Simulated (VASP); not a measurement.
A run of VASP 6.6.1 is set up as follows.

Contents of INCAR:

```
SYSTEM = KI
PREC = Accurate
ENCUT = 520
EDIFF = 1E-6
ISMEAR = 0
SIGMA = 0.05
LREAL = .False.
LASPH = .True.
NELM = 60
ALGO = Normal
ISIF = 2
LWAVE = .False.
LCHARG = .False.
GGA = PS
NBANDS = 15
```

Contents of KPOINTS:

```
Automatic mesh
0
Gamma
  6 6 6
  0 0 0
```

Contents of POSCAR:

```
KI
1.0
    4.6344923928      0.0000000000      0.0000000000
    0.0000000000      4.6344923928      0.0000000000
    0.0000000000      0.0000000000      4.1195487936
K I
1 1
Direct
    0.0000000000      0.0000000000      0.0000000000
    0.5000000000      0.5000000000      0.5000000000
```

Potentials or basis: VASP PAW PBE potentials, release 64 (K_sv, I).

Launch:

```sh
$ cat potpaw_PBE.64/K_sv/POTCAR potpaw_PBE.64/I/POTCAR > POTCAR
$ mpirun -np 1 vasp_std > vasp.out
```

Q: Estimate the pressure.

A: -1.5 GPa.

Q: Predict the band gap on the k mesh.

A: 2.40 eV (least direct gap 2.61 eV).

Stress tensor (GPa, compression positive):
```
-2.46  0.00  0.00
 0.00 -2.46  0.00
 0.00  0.00  0.54
```

Caveat: the cell differs from its parent crystal (strain +0.080 along x and y, -0.040 along z); the PAW data sets were made with another functional, which shifts forces and pressure a little; spin-orbit coupling is left out, which moves the levels of the heavy elements. A k mesh can miss the band edges.

Cost: the PBEsol single point behind this (2 atoms in its input) took 43 s on one MPI rank of Intel Xeon Platinum 8259CL (Skylake/Cascade Lake). The host was shared with other jobs.
